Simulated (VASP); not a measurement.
# Mg in VASP: single point with PBE

Aim: the single point of Mg with PBE.

All numbers are computed with VASP 6.6.1; they aren't measurements. Logs are shortened: lines on timing, memory, paths and dates and some standing lists are left out, and cuts for length are marked.

**1. The cell of the first run**

The cell holds a slab with vacuum, 16 atoms: a = 6.417 Å, b = 6.417 Å, c = 27.469 Å, α = 90.00°, β = 90.00°, γ = 120.00°.

**2. Single point, PBE**

INCAR

```
  PREC = Accurate
  ENCUT = 520
  EDIFF = 1E-6
  ISMEAR = 0
  SIGMA = 0.1
  LREAL = False
  LASPH = True
  NELM = 120
  ALGO = Normal
  ISIF = 2
  LWAVE = False
  LCHARG = False
  LDIPOL = True
  IDIPOL = 3
  DIPOL = 0.5 0.5 0.431
  GGA = PE
  NBANDS = 30
  GGA_COMPAT = False
  NELMDL = -8
```

KPOINTS

```
Automatic mesh
0
Gamma
  4 4 1
```

POSCAR

```
Mg
1.0
    6.4169352694      0.0000000000      0.0000000000
   -3.2084676347      5.5572289578      0.0000000000
    0.0000000000      0.0000000000     27.4693319389
Mg
16
Direct
    0.3333333333      0.1666666667      0.2912338756
    0.3333333333      0.6666666667      0.2912338756
    0.8333333333      0.1666666667      0.2912338756
    0.8333333333      0.6666666667      0.2912338756
    0.1666666667      0.3333333333      0.3848695946
    0.1666666667      0.8333333333      0.3848695946
    0.6666666667      0.3333333333      0.3848695946
    0.6666666667      0.8333333333      0.3848695946
    0.3326443643      0.1649244133      0.4782632797
    0.3326293249      0.6675824666      0.4782409265
    0.8340623574      0.1669883383      0.4771610619
    0.8357043754      0.6677475597      0.4781586748
    0.1673263447      0.3335649017      0.5705032819
    0.1667255437      0.8332083644      0.5754580708
    0.6678676939      0.3336853105      0.5699180661
    0.6679296933      0.8339104961      0.5698374440
```

Potentials or basis: VASP PAW PBE potentials, release 64 (Mg).

On the command line:

```console
> cat potpaw_PBE.64/Mg/POTCAR > POTCAR
> mpirun -np 1 vasp_std > vasp.out
```

OUTCAR:

```text
PREC = Accurate
   ENCUT = 520
   EDIFF = 1E-6
   ISMEAR = 0
   LREAL = False
   LASPH = True
   NELM = 120
   ISIF = 2
   GGA = PE
   NELMDL = -8

 ion  position               nearest neighbor table
   1  0.333  0.167  0.291-   5 3.17   7 3.17   6 3.17   3 3.21   3 3.21   2 3.21   2 3.21   4 3.21
                             4 3.21
   2  0.333  0.667  0.291-   6 3.17   8 3.17   5 3.17   4 3.21   4 3.21   3 3.21   1 3.21   1 3.21
                             3 3.21
   3  0.833  0.167  0.291-   7 3.17   5 3.17   8 3.17   1 3.21   1 3.21   2 3.21   4 3.21   4 3.21
                             2 3.21
   4  0.833  0.667  0.291-   8 3.17   6 3.17   7 3.17   2 3.21   2 3.21   1 3.21   3 3.21   3 3.21
                             1 3.21
   5  0.167  0.333  0.385-  11 3.14  10 3.17   9 3.17   1 3.17   3 3.17   2 3.17   7 3.21   7 3.21
                             6 3.21   6 3.21   8 3.21   8 3.21
   6  0.167  0.833  0.385-  12 3.15  10 3.16   9 3.16   2 3.17   4 3.17   1 3.17   8 3.21   8 3.21
                             7 3.21   5 3.21   5 3.21   7 3.21
   7  0.667  0.333  0.385-  11 3.14  12 3.17   9 3.17   3 3.17   1 3.17   4 3.17   5 3.21   5 3.21
                             6 3.21   8 3.21   8 3.21   6 3.21
   8  0.667  0.833  0.385-  11 3.14  10 3.17  12 3.17   4 3.17   2 3.17   3 3.17   6 3.21   6 3.21
                             5 3.21   7 3.21   7 3.21   5 3.21
   9  0.333  0.165  0.478-  15 3.13  13 3.14   6 3.16   7 3.17   5 3.17  12 3.19  10 3.19  11 3.21
                            11 3.21  10 3.23  12 3.23  14 3.24
  10  0.333  0.668  0.478-  16 3.13  13 3.14   6 3.16   8 3.17   5 3.17  12 3.19   9 3.19  11 3.21
                            11 3.21   9 3.23  12 3.23  14 3.24
  11  0.834  0.167  0.477-   5 3.14   8 3.14   7 3.14  16 3.15  15 3.15  13 3.16  10 3.21   9 3.21
                            12 3.21  12 3.21   9 3.21  10 3.21
  12  0.836  0.668  0.478-  16 3.13  15 3.13   6 3.15   7 3.17   8 3.17  10 3.19   9 3.19  11 3.21
                            11 3.21   9 3.23  10 3.23  14 3.24
  13  0.167  0.334  0.571-   9 3.14  10 3.14  11 3.16  15 3.21  16 3.21  14 3.21  16 3.21  15 3.21
                            14 3.21
  14  0.167  0.833  0.575-  16 3.21  15 3.21  13 3.21  13 3.21  15 3.22  16 3.22  10 3.24   9 3.24
                            12 3.24
  15  0.668  0.334  0.570-  12 3.13   9 3.13  11 3.15  13 3.21  14 3.21  16 3.21  16 3.21  13 3.21
                            14 3.22
  16  0.668  0.834  0.570-  12 3.13  10 3.13  11 3.15  13 3.21  14 3.21  15 3.21  15 3.21  13 3.21
                            14 3.22

  LATTYP: Found a hexagonal cell.
 ALAT       =     6.4169352694
 C/A-ratio  =     4.2807556545

  Lattice vectors:

 A1 = (   6.4169352694,   0.0000000000,   0.0000000000)
 A2 = (  -3.2084676347,   5.5572289578,   0.0000000000)
 A3 = (   0.0000000000,   0.0000000000,  27.4693319389)

Analysis of symmetry for initial positions (statically):
=====================================================================
 Subroutine PRICEL returns:
 Original cell was already a primitive cell.

[... 156 lines left out ...]
  Fermi-wavevector in a.u.,A,eV,Ry     =   0.523335  0.988961  3.726363  0.273880
  Thomas-Fermi vector in A             =   1.542567
   LORBIT       =      0    0 simple, 1 ext, 2 COOP (PROOUT), +10 PAW based schemes
   GGA     = PE    functional components
   LHFCALC =     F    Hartree Fock is set to
   AEXX    =    0.0000 exact exchange contribution
   IVDW    =     0    specifies the selected vdW correction
   LEPSILON=     F    determine dielectric tensor
   LRPA    =     F    only Hartree local field effects (RPA)
 non-spin polarized calculation
 Gauss-broadening in eV      SIGMA  =   0.10
  energy-cutoff  :      520.00
  volume of cell :      979.57
 maximum number of plane-waves:     26420
   NGX = 23   NGY = 23   NGZ =103

 dipolmoment           0.000000      0.000000      0.000249 electrons x Angstroem

 number of electron      32.0000000 magnetization

 dipolmoment           0.000000      0.000000     -0.000526 electrons x Angstroem

 Free energy of the ion-electron system (eV)
  ---------------------------------------------------
  ext. energy  EPLUGINS =         0.00000000
  ---------------------------------------------------
  free energy    TOTEN  =       -21.70678837 eV

  energy without entropy =      -21.65784849  energy(sigma->0) =      -21.68231843

 E-fermi :  -1.3788     XC(G=0):  -3.8168

 val. band max:       -1.4014254140   @ k =   0.0000   0.2500   0.0000
 cond. band min:      -1.3430610432   @ k =   0.5000   0.2500   0.0000
 fundamental gap:      0.0583643708
 Fermi energy:        -1.3788128041

 k-point     1 :       0.0000    0.0000    0.0000
  band No.  band energies     occupation
      1      -7.8390      2.00000
      2      -7.0298      2.00000
      3      -5.7235      2.00000
      4      -3.9330      2.00000
      5      -3.1088      2.00000
      6      -3.1052      2.00000
[... 299 lines left out ...]
     27       1.5178      0.00000
     28       1.9593      0.00000
 [bands above 28 left out]

------------------------ aborting loop because EDIFF is reached ----------------------------------------

 vacuum level on the upper side and lower side of the slab       (xc-potential included)        -0.148        -0.145

  FORCE on cell =-STRESS in cart. coord.  units (eV):
  Direction    XX          YY          ZZ          XY          YZ          ZX
  --------------------------------------------------------------------------------------
  -------------------------------------------------------------------------------------
  Total       -3.0036268     -3.0028091     -0.2354844     -0.0006699     -0.0054977     -0.0194260
  in kB       -4.9127256     -4.9113881     -0.3851578     -0.0010957     -0.0089920     -0.0317731
  external PRESSURE =      -3.4030905 kB  Pullay stress =       0.0000000 kB

 VOLUME and BASIS-vectors are now :
 -----------------------------------------------------------------------------
  energy-cutoff  :      520.00
  volume of cell :      979.57
      direct lattice vectors                 reciprocal lattice vectors
     6.416935269  0.000000000  0.000000000     0.155837632  0.089972899  0.000000000
    -3.208467635  5.557228958  0.000000000     0.000000000  0.179945798  0.000000000
     0.000000000  0.000000000 27.469331939     0.000000000  0.000000000  0.036404234

 POSITION                                       TOTAL-FORCE (eV/Angst)
 -----------------------------------------------------------------------------------
      1.60423      0.92620      8.00000         0.000783      0.002672      0.017010
     -0.00000      3.70482      8.00000         0.002787     -0.000660      0.016847
      4.81270      0.92620      8.00000        -0.000597     -0.000437      0.002764
      3.20847      3.70482      8.00000        -0.002608     -0.001463      0.015452
      0.00000      1.85241     10.57211         0.014243      0.007754     -0.006765
     -1.60423      4.63102     10.57211         0.002129      0.001278     -0.011517
[... 8 lines left out ...]
      3.21505      1.85437     15.65527         0.005402     -0.012069      0.057055
      1.61049      4.63423     15.65305        -0.008848      0.011006      0.060458
 -----------------------------------------------------------------------------------
    total drift:                                0.000001     -0.000000      0.000009

  FREE ENERGIE OF THE ION-ELECTRON SYSTEM (eV)
  ---------------------------------------------------
  free  energy   TOTEN  =       -21.7067883679 eV

  energy  without entropy=      -21.6578484918  energy(sigma->0) =      -21.68231843

 vacuum level on the upper side and lower side of the slab         2.288         2.291
```

OSZICAR:

```text
N       E                     dE             d eps       ncg     rms          rms(c)
DAV:   1     0.708432485914E+02    0.70843E+02   -0.75773E+03   600   0.679E+02
DAV:   2    -0.175670263454E+02   -0.88410E+02   -0.81434E+02   816   0.952E+01
DAV:   3    -0.223668717754E+02   -0.47998E+01   -0.45951E+01   744   0.212E+01
[... 17 lines left out ...]
DAV:  21    -0.217067784478E+02   -0.26430E-04   -0.14638E-06   566   0.229E-03    0.356E-04
DAV:  22    -0.217067835916E+02   -0.51439E-05   -0.16944E-07   550   0.109E-03    0.167E-04
DAV:  23    -0.217067862070E+02   -0.26154E-05   -0.20305E-07   572   0.804E-04    0.101E-04
DAV:  24    -0.217067877376E+02   -0.15306E-05   -0.54841E-08   488   0.530E-04    0.741E-05
DAV:  25    -0.217067883679E+02   -0.63030E-06   -0.19102E-08   476   0.355E-04
   1 F= -.21706788E+02 E0= -.21682318E+02  d E =-.489399E-01
```

Wall time 21 min (1 thread of Intel Xeon 8259CL, shared host); peak memory 0.98 GiB.

What came out:

```
Free energy            : -21.7068 eV
Largest force          : 0.155 eV/Å
Band gap on the k mesh : zero (bands 16 and 17 overlap by 1.14 eV)
```

Forces in eV/Å, atoms in the order of the input:
```
Mg   0.001  0.003  0.017
Mg   0.003 -0.001  0.017
Mg  -0.001  0.000  0.003
Mg  -0.003 -0.001  0.015
Mg   0.014  0.008 -0.007
Mg   0.002  0.001 -0.012
Mg  -0.012  0.006 -0.005
Mg   0.000 -0.014 -0.005
Mg   0.001  0.006 -0.010
Mg   0.006 -0.003 -0.010
Mg  -0.001 -0.001  0.017
Mg  -0.006 -0.004 -0.015
Mg  -0.010 -0.006  0.032
Mg   0.010  0.006 -0.155
Mg   0.005 -0.012  0.057
Mg  -0.009  0.011  0.060
```

Levels at points of the mesh, in eV from the Fermi level:
```csv
k point,band 13,band 14,band 15,band 16,band 17,band 18,band 19,band 20
"(0.00, 0.00, 0.00)",-0.99,-0.94,-0.94,-0.93,-0.81,0.38,0.38,0.40
"(0.50, 0.00, 0.00)",-0.83,-0.83,0.31,0.33,0.73,0.75,1.68,1.69
"(0.00, 0.50, 0.00)",-0.83,-0.83,0.31,0.33,0.73,0.75,1.68,1.69
"(0.50, 0.50, 0.00)",-0.83,-0.83,0.31,0.33,0.73,0.75,1.68,1.69
```

The gap in the log of VASP goes by the Fermi energy; the results here count the filled bands.